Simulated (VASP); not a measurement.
# BAs (I-4m2) in VASP: further runs, part 2 of 3

VASP 6.6.1. Earlier steps stand in the parts before.

### 3 Single point, LDA (strained cell)

File INCAR:

```
  PREC = Accurate
  ENCUT = 500
  EDIFF = 1E-6
  ISMEAR = 0
  SIGMA = 0.02
  LREAL = False
  LASPH = True
  NELM = 120
  ALGO = Normal
  ISIF = 2
  LWAVE = False
  LCHARG = False
  GGA = CA
  NBANDS = 11
  GGA_COMPAT = False
```

File KPOINTS:

```
Automatic mesh
0
Gamma
  8 8 8
```

File POSCAR:

```
BAs
1.0
    0.0000000000      2.3896479835      2.3547152421
    2.3896479835      0.0000000000      2.3547152421
    2.3896479835      2.3896479835      0.0000000000
B As
1 1
Direct
    0.0000000000      0.0000000000      0.0000000000
    0.2500000000      0.2500000000      0.2500000000
```

Potentials or basis: VASP PAW LDA potentials, release 64 (B, As).

Started as:

```bash
$ cat potpaw_LDA.64/B/POTCAR potpaw_LDA.64/As/POTCAR > POTCAR
$ mpirun -np 1 vasp_std > vasp.out
```

OUTCAR:

```text
PREC = Accurate
   ENCUT = 500
   EDIFF = 1E-6
   ISMEAR = 0
   LREAL = False
   LASPH = True
   NELM = 120
   ISIF = 2
   GGA = CA

 ion  position               nearest neighbor table
   1  0.000  0.000  0.000-   2 2.06   2 2.06   2 2.06   2 2.06
   2  0.250  0.250  0.250-   1 2.06   1 2.06   1 2.06   1 2.06

  LATTYP: Found a body centered tetragonal cell.
 ALAT       =     3.3794725876
 C/A-ratio  =     1.3935400753

  Lattice vectors:

 A1 = (   0.0000000000,  -2.3896479835,  -2.3547152421)
 A2 = (   0.0000000000,   2.3896479835,  -2.3547152421)
 A3 = (   2.3896479835,   0.0000000000,   2.3547152421)

Analysis of symmetry for initial positions (statically):
=====================================================================
 Subroutine PRICEL returns:
 Original cell was already a primitive cell.

 Routine SETGRP: Setting up the symmetry group for a
 body centered tetragonal supercell.

 Subroutine GETGRP returns: Found  8 space group operations
 (whereof  8 operations were pure point group operations)
 out of a pool of 16 trial point group operations.

The static configuration has the point symmetry D_2d.

Analysis of symmetry for dynamics (positions and initial velocities):
=====================================================================
 Subroutine PRICEL returns:
 Original cell was already a primitive cell.

 Routine SETGRP: Setting up the symmetry group for a
 body centered tetragonal supercell.

 Subroutine GETGRP returns: Found  8 space group operations
 (whereof  8 operations were pure point group operations)
 out of a pool of 16 trial point group operations.

The dynamic configuration has the point symmetry D_2d.

 Subroutine INISYM returns: Found  8 space group operations
 (whereof  8 operations are pure point group operations),
 and found     1 'primitive' translations

----------------------------------------------------------------------------------------

                                     Primitive cell

  volume of cell :      26.8928

  direct lattice vectors                    reciprocal lattice vectors
     0.000000000  2.389647984  2.354715242    -0.209235839  0.209235839  0.212339900
     2.389647984  0.000000000  2.354715242     0.209235839 -0.209235839  0.212339900
     2.389647984  2.389647984  0.000000000     0.209235839  0.209235839 -0.212339900

  length of vectors
     3.354862345  3.354862345  3.379472588     0.364208053  0.364208053  0.364208053

  position of ions in fractional coordinates (direct lattice)
     0.000000000  0.000000000  0.000000000
     0.250000000  0.250000000  0.250000000

  ion indices of the primitive-cell ions
   primitive index   ion index
                 1           1
                 2           2

----------------------------------------------------------------------------------------

 KPOINTS: Automatic mesh

Automatic generation of k-mesh.
 Grid dimensions read from file:
 generate k-points for:    8    8    8

 Generating k-lattice:

  Cartesian coordinates                     Fractional coordinates (reciprocal lattice)
    -0.026154480  0.026154480  0.026542488     0.125000000  0.000000000  0.000000000
     0.026154480 -0.026154480  0.026542488     0.000000000  0.125000000  0.000000000
[... 39 lines left out ...]
 [... further k-points ...]
   k-points           NKPTS =     59   k-points in BZ     NKDIM =     59   number of bands    NBANDS=     11
   number of dos      NEDOS =    301   number of ions     NIONS =      2
   total plane-waves  NPLWV =  16128
   dimension x,y,z NGX =    24 NGY =   24 NGZ =   28
   dimension x,y,z NGXF=    48 NGYF=   48 NGZF=   56
   ions per type =               1   1
   NGX,Y,Z   is equivalent  to a cutoff of  11.89, 11.89, 13.77 a.u.
   NGXF,Y,Z  is equivalent  to a cutoff of  23.79, 23.79, 27.55 a.u.
 SYSTEM =  unknown system
   PREC   = accura    normal or accurate (medium, high low for compatibility)
   ISTART =      0    job   : 0-new  1-cont  2-samecut
   ICHARG =      2    charge: 1-file 2-atom 10-const
   ISPIN  =      1    spin polarized calculation?
   LNONCOLLINEAR =      F non collinear calculations
   LSORBIT =      F    spin-orbit coupling
   LASPH  =      T    aspherical Exc in radial PAW
   ENCUT  =  500.0 eV  36.75 Ry    6.06 a.u.   6.12  6.12  6.16*2*pi/ulx,y,z
   NELM   =    120;   NELMIN=  2; NELMDL= -5     # of ELM steps
   EDIFF  = 0.1E-05   stopping-criterion for ELM
   LREAL  =      F    real-space projection
   EDIFFG = 0.1E-04   stopping-criterion for IOM
   NSW    =      0    number of steps for IOM
   IBRION =     -1    ionic relax: 0-MD 1-quasi-New 2-CG
   NFREE  =      0    steps in history (QN), initial steepest desc. (CG)
   ISIF   =      2    stress and relaxation
   ISYM   =      2    0-nonsym 1-usesym 2-fastsym
   POTIM  = 0.5000    time-step for ionic-motion
   TEBEG  =    0.0;   TEEND  =   0.0 temperature during run
   PSTRESS=    0.0 pullay stress
   NELECT =       8.0000    total number of electrons
   NUPDOWN=      -1.0000    fix difference up-down
   EMIN   =  10.00;   EMAX   =-10.00  energy-range for DOS
   EFERMI =   0.00;   METHOD = LEGACY
   ISMEAR =     0;   SIGMA  =   0.02  broadening in eV -4-tet -1-fermi 0-gaus
   EFERMI_NEDOS =   21; number of points for ismear=-14 and -15
   IALGO  =     38    algorithm
   IMIX   =      4    mixing-type and parameters
     AMIX     =   0.40;   BMIX     =  1.00
     AMIX_MAG =   1.60;   BMIX_MAG =  1.00
  volume/ion in A,a.u.               =      13.45        90.74
  Fermi-wavevector in a.u.,A,eV,Ry     =   1.092847  2.065182 16.249640  1.194315
  Thomas-Fermi vector in A             =   2.229121
   LORBIT       =      0    0 simple, 1 ext, 2 COOP (PROOUT), +10 PAW based schemes
   GGA     = CA    functional components
   LHFCALC =     F    Hartree Fock is set to
   AEXX    =    0.0000 exact exchange contribution
   IVDW    =     0    specifies the selected vdW correction
   LEPSILON=     F    determine dielectric tensor
   LRPA    =     F    only Hartree local field effects (RPA)
 non-spin polarized calculation
 Gauss-broadening in eV      SIGMA  =   0.02
  energy-cutoff  :      500.00
  volume of cell :       26.89
 maximum number of plane-waves:       694
   NGX = 13   NGY = 13   NGZ = 13

 number of electron       8.0000000 magnetization

 Free energy of the ion-electron system (eV)
  ---------------------------------------------------
  ext. energy  EPLUGINS =         0.00000000
  ---------------------------------------------------
  free energy    TOTEN  =       -12.92071313 eV

  energy without entropy =      -12.92071313  energy(sigma->0) =      -12.92071313

 E-fermi :   6.5139     XC(G=0): -10.8393

 val. band max:        6.4028801116   @ k =   0.0000   0.0000   0.0000
 cond. band min:       7.3062949998   @ k =   0.3750   0.3750   0.0000
 fundamental gap:      0.9034148881
 Fermi energy:         6.5139441028

 k-point     1 :       0.0000    0.0000    0.0000
  band No.  band energies     occupation
      1      -9.1891      2.00000
      2       6.2617      2.00000
      3       6.2617      2.00000
      4       6.4029      2.00000
      5       9.5132      0.00000
      6       9.6076      0.00000
      7       9.6076      0.00000
      8      11.1691      0.00000
      9      15.7326      0.00000
     10      19.1923      0.00000
     11      19.5871      0.00000
[... 309 lines left out ...]
 k-point    24 :       0.3750    0.0000    0.1250
  band No.  band energies     occupation
      1      -7.2431      2.00000
      2      -0.3373      2.00000
      3       3.8189      2.00000
      4       4.0226      2.00000
      5       9.5292      0.00000
      6      11.2376      0.00000
      7      12.4168      0.00000
      8      13.6670      0.00000
      9      17.5948      0.00000
     10      19.1672      0.00000
     11      20.2105      0.00000

 [... further k-points ...]

------------------------ aborting loop because EDIFF is reached ----------------------------------------

  FORCE on cell =-STRESS in cart. coord.  units (eV):
  Direction    XX          YY          ZZ          XY          YZ          ZX
  --------------------------------------------------------------------------------------
  -------------------------------------------------------------------------------------
  Total       -0.3776937     -0.3776937      0.1287116      0.0000000      0.0000000      0.0000000
  in kB      -22.5016346    -22.5016346      7.6681728      0.0000000      0.0000000      0.0000000
  external PRESSURE =     -12.4450321 kB  Pullay stress =       0.0000000 kB

 VOLUME and BASIS-vectors are now :
 -----------------------------------------------------------------------------
  energy-cutoff  :      500.00
  volume of cell :       26.89
      direct lattice vectors                 reciprocal lattice vectors
     0.000000000  2.389647984  2.354715242    -0.209235839  0.209235839  0.212339900
     2.389647984  0.000000000  2.354715242     0.209235839 -0.209235839  0.212339900
     2.389647984  2.389647984  0.000000000     0.209235839  0.209235839 -0.212339900

 POSITION                                       TOTAL-FORCE (eV/Angst)
 -----------------------------------------------------------------------------------
      0.00000      0.00000      0.00000         0.000000      0.000000     -0.000000
      1.19482      1.19482      1.17736        -0.000000     -0.000000      0.000000
 -----------------------------------------------------------------------------------
    total drift:                               -0.000000     -0.000000     -0.000000

  FREE ENERGIE OF THE ION-ELECTRON SYSTEM (eV)
  ---------------------------------------------------
  free  energy   TOTEN  =       -12.9207131317 eV

  energy  without entropy=      -12.9207131317  energy(sigma->0) =      -12.92071313
```

It took 22 s on 1 thread of Intel Xeon 8259CL, shared host; peak memory 0.14 GiB.

What came out:

- Free energy: -12.9207 eV
- Pressure: -1.2 GPa
- Band gap on the k mesh: 0.90 eV (least direct gap 3.11 eV)

Stress tensor (GPa, compression positive):
```
-2.25  0.00  0.00
 0.00 -2.25  0.00
 0.00  0.00  0.77
```

Caveat: the cell differs from its parent crystal (strained cell). A k mesh can miss the band edges.

### 4 Single point, LDA (strained cell)

File INCAR:

```
PREC     = Accurate       # precision mode
ENCUT    = 500            # plane-wave cutoff, eV
EDIFF    = 1E-6           # SCF threshold, eV
ISMEAR   = 0              # smearing method
SIGMA    = 0.02           # smearing width, eV
LREAL    = False          # projectors in reciprocal space
LASPH    = True           # aspherical terms in the spheres
NELM     = 120            # most SCF steps
ALGO     = Normal         # electronic algorithm
ISIF     = 2              # what is computed and relaxed
LWAVE    = False          # write WAVECAR
LCHARG   = False          # write CHGCAR
NBANDS   = 11             # bands
GGA_COMPAT= False
```

File KPOINTS:

```
regular mesh
0
Gamma
  8 8 8
```

File POSCAR:

```
BAs
1.0
    0.0000000000      2.3896479835      2.3533833873
    2.3896479835      0.0000000000      2.3533833873
    2.3896479835      2.3896479835      0.0000000000
B As
1 1
Direct
    0.0000000000      0.0000000000      0.0000000000
    0.2500000000      0.2500000000      0.2500000000
```

Potentials or basis: VASP PAW LDA potentials, release 64 (B, As).

Started as:

```bash
$ cat potpaw_LDA.64/B/POTCAR potpaw_LDA.64/As/POTCAR > POTCAR
$ mpirun -np 1 vasp_std > vasp.out
```

OUTCAR:

```text
PREC = Accurate
   ENCUT = 500
   EDIFF = 1E-6
   ISMEAR = 0
   LREAL = False
   LASPH = True
   NELM = 120
   ISIF = 2

 ion  position               nearest neighbor table
   1  0.000  0.000  0.000-   2 2.06   2 2.06   2 2.06   2 2.06
   2  0.250  0.250  0.250-   1 2.06   1 2.06   1 2.06   1 2.06

  LATTYP: Found a body centered tetragonal cell.
 ALAT       =     3.3794725876
 C/A-ratio  =     1.3927518726

  Lattice vectors:

[... 522 lines left out ...]

------------------------ aborting loop because EDIFF is reached ----------------------------------------

  FORCE on cell =-STRESS in cart. coord.  units (eV):
  Direction    XX          YY          ZZ          XY          YZ          ZX
  --------------------------------------------------------------------------------------
  -------------------------------------------------------------------------------------
  Total       -0.3703823     -0.3703823      0.1549452      0.0000000     -0.0000000      0.0000000
  in kB      -22.0785380    -22.0785380      9.2363056      0.0000000     -0.0000000      0.0000000
  external PRESSURE =     -11.6402568 kB  Pullay stress =       0.0000000 kB

 VOLUME and BASIS-vectors are now :
 -----------------------------------------------------------------------------
  energy-cutoff  :      500.00
  volume of cell :       26.88
      direct lattice vectors                 reciprocal lattice vectors
     0.000000000  2.389647984  2.353383387    -0.209235839  0.209235839  0.212460070
     2.389647984  0.000000000  2.353383387     0.209235839 -0.209235839  0.212460070
     2.389647984  2.389647984  0.000000000     0.209235839  0.209235839 -0.212460070

 POSITION                                       TOTAL-FORCE (eV/Angst)
 -----------------------------------------------------------------------------------
      0.00000      0.00000      0.00000        -0.000000     -0.000000      0.000000
      1.19482      1.19482      1.17669         0.000000      0.000000      0.000000
 -----------------------------------------------------------------------------------
    total drift:                               -0.000000     -0.000000     -0.000000

  FREE ENERGIE OF THE ION-ELECTRON SYSTEM (eV)
  ---------------------------------------------------
  free  energy   TOTEN  =       -12.9206299871 eV

  energy  without entropy=      -12.9206299871  energy(sigma->0) =      -12.92062999
```

OSZICAR:

```text
N       E                     dE             d eps       ncg     rms          rms(c)
DAV:   1     0.100619664338E+02    0.10062E+02   -0.36519E+03  1306   0.616E+02
DAV:   2    -0.130001557002E+02   -0.23062E+02   -0.22213E+02  1811   0.103E+02
DAV:   3    -0.136716716170E+02   -0.67152E+00   -0.66984E+00  1606   0.163E+01
DAV:   4    -0.136734624449E+02   -0.17908E-02   -0.17907E-02  1446   0.972E-01
DAV:   5    -0.136734653149E+02   -0.28699E-05   -0.28699E-05  1550   0.415E-02    0.512E+00
DAV:   6    -0.130171399152E+02    0.65633E+00   -0.17323E+00  1406   0.531E+00    0.241E+00
DAV:   7    -0.129339961096E+02    0.83144E-01   -0.20250E-01  1520   0.224E+00    0.900E-01
DAV:   8    -0.129205984913E+02    0.13398E-01   -0.23711E-02  1451   0.812E-01    0.994E-02
DAV:   9    -0.129206227636E+02   -0.24272E-04   -0.78123E-04  1496   0.171E-01    0.586E-02
DAV:  10    -0.129206286087E+02   -0.58451E-05   -0.76400E-05  1388   0.497E-02    0.128E-02
DAV:  11    -0.129206301337E+02   -0.15250E-05   -0.20094E-06  1550   0.864E-03    0.123E-02
DAV:  12    -0.129206299871E+02    0.14655E-06   -0.81233E-07   685   0.381E-03
   1 F= -.12920630E+02 E0= -.12920630E+02  d E =-.114365E-16
```

stdout:

```text
POSCAR found type information on POSCAR B As
 POSCAR found :  2 types and       2 ions
 scaLAPACK will be used
 LDA part: xc-table for (Slater(with rela. corr.)+CA(PZ))
 , standard interpolation
 POSCAR, INCAR and KPOINTS ok, starting setup
 FFT: planning ... GRIDC
 FFT: planning ... GRID_SOFT
 FFT: planning ... GRID
 WAVECAR not read
 entering main loop
```

Run time: 21 s. Hardware: 1 thread of Intel Xeon 8259CL, shared host; peak memory 0.14 GiB.

What came out:

```yaml
Free_energy: -12.9206 eV
Pressure: -1.2 GPa
Band_gap_on_the_k_mesh: 0.89 eV (least direct gap 3.11 eV)
```

Levels at points of the mesh, in eV from the valence-band top:
| k point | band 1 | band 2 | band 3 | band 4 | band 5 | band 6 | band 7 | band 8 |
| --- | --- | --- | --- | --- | --- | --- | --- | --- |
| (0.00, 0.00, 0.00) | -15.60 | -0.15 | -0.15 | 0.00 | 3.11 | 3.20 | 3.20 | 4.77 |
| (0.50, 0.00, 0.00) | -12.69 | -8.96 | -2.03 | -1.85 | 2.66 | 4.60 | 4.75 | 8.63 |
| (0.50, 0.50, 0.00) | -11.31 | -8.52 | -4.33 | -4.33 | 1.10 | 1.18 | 11.28 | 11.28 |
| (0.50, 0.00, 0.50) | -11.43 | -8.64 | -4.19 | -4.17 | 1.29 | 1.36 | 11.14 | 11.36 |

Caveat: the cell differs from its parent crystal (strained cell). A k mesh can miss the band edges.

### 5 Single point, LDA

File INCAR:

```
SYSTEM = BAs
PREC = Accurate
ENCUT = 500
EDIFF = 1E-6
ISMEAR = 0
SIGMA = 0.01
LREAL = .FALSE.
LASPH = .TRUE.
NELM = 120
ALGO = Normal
ISIF = 2
LWAVE = .FALSE.
LCHARG = .TRUE.
GGA = CA
LELF = .TRUE.
LVHAR = .TRUE.
NBANDS = 11
GGA_COMPAT = .FALSE.
```

File KPOINTS:

```
regular mesh
0
G
  8 8 8
  0 0 0
```

POSCAR is that of step 4.

Potentials or basis: VASP PAW LDA potentials, release 64 (B, As).

Started as:

```bash
$ cat potpaw_LDA.64/B/POTCAR potpaw_LDA.64/As/POTCAR > POTCAR
$ mpirun -np 1 vasp_std > vasp.out
```

OUTCAR:

```text
SYSTEM = BAs
   PREC = Accurate
   ENCUT = 500
   EDIFF = 1E-6
   ISMEAR = 0
   LREAL = .FALSE.
   LASPH = .TRUE.
   NELM = 120
   ISIF = 2
   GGA = CA

 ion  position               nearest neighbor table
   1  0.000  0.000  0.000-   2 2.06   2 2.06   2 2.06   2 2.06
   2  0.250  0.250  0.250-   1 2.06   1 2.06   1 2.06   1 2.06

  LATTYP: Found a body centered tetragonal cell.
 ALAT       =     3.3794725876
 C/A-ratio  =     1.3927518726

  Lattice vectors:

[... 524 lines left out ...]

  FORCE on cell =-STRESS in cart. coord.  units (eV):
  Direction    XX          YY          ZZ          XY          YZ          ZX
  --------------------------------------------------------------------------------------
  -------------------------------------------------------------------------------------
  Total       -0.3703823     -0.3703823      0.1549452      0.0000000      0.0000000      0.0000000
  in kB      -22.0785382    -22.0785382      9.2363059      0.0000000      0.0000000      0.0000000
  external PRESSURE =     -11.6402568 kB  Pullay stress =       0.0000000 kB

 VOLUME and BASIS-vectors are now :
 -----------------------------------------------------------------------------
  energy-cutoff  :      500.00
  volume of cell :       26.88
      direct lattice vectors                 reciprocal lattice vectors
     0.000000000  2.389647984  2.353383387    -0.209235839  0.209235839  0.212460070
     2.389647984  0.000000000  2.353383387     0.209235839 -0.209235839  0.212460070
     2.389647984  2.389647984  0.000000000     0.209235839  0.209235839 -0.212460070

 POSITION                                       TOTAL-FORCE (eV/Angst)
 -----------------------------------------------------------------------------------
      0.00000      0.00000      0.00000         0.000000      0.000000     -0.000000
      1.19482      1.19482      1.17669        -0.000000     -0.000000      0.000000
 -----------------------------------------------------------------------------------
    total drift:                               -0.000000     -0.000000     -0.000000

  FREE ENERGIE OF THE ION-ELECTRON SYSTEM (eV)
  ---------------------------------------------------
  free  energy   TOTEN  =       -12.9206299871 eV

  energy  without entropy=      -12.9206299871  energy(sigma->0) =      -12.92062999
```

OSZICAR:

```text
N       E                     dE             d eps       ncg     rms          rms(c)
DAV:   1     0.100621531404E+02    0.10062E+02   -0.36519E+03  1306   0.616E+02
DAV:   2    -0.130001557002E+02   -0.23062E+02   -0.22208E+02  1811   0.103E+02
DAV:   3    -0.136716716170E+02   -0.67152E+00   -0.66984E+00  1606   0.163E+01
DAV:   4    -0.136734624449E+02   -0.17908E-02   -0.17907E-02  1446   0.972E-01
DAV:   5    -0.136734653149E+02   -0.28699E-05   -0.28699E-05  1550   0.415E-02    0.512E+00
DAV:   6    -0.130171399152E+02    0.65633E+00   -0.17323E+00  1406   0.531E+00    0.241E+00
DAV:   7    -0.129339961096E+02    0.83144E-01   -0.20250E-01  1520   0.224E+00    0.900E-01
DAV:   8    -0.129205984913E+02    0.13398E-01   -0.23711E-02  1451   0.812E-01    0.994E-02
DAV:   9    -0.129206227636E+02   -0.24272E-04   -0.78123E-04  1496   0.171E-01    0.586E-02
DAV:  10    -0.129206286087E+02   -0.58451E-05   -0.76400E-05  1388   0.497E-02    0.128E-02
DAV:  11    -0.129206301337E+02   -0.15250E-05   -0.20094E-06  1550   0.864E-03    0.123E-02
DAV:  12    -0.129206299871E+02    0.14656E-06   -0.81233E-07   685   0.381E-03
   1 F= -.12920630E+02 E0= -.12920630E+02  d E =-.799071E-54
```

It took 21 s on 1 thread of Intel Xeon 8259CL, shared host; peak memory 0.14 GiB.

What came out:

| Item | Value |
| --- | --- |
| Free energy | -12.9206 eV |
| Pressure | -1.2 GPa |
| Band gap on the k mesh | 0.89 eV (least direct gap 3.11 eV) |

A k mesh can miss the band edges.

[end of part 2 of 3]
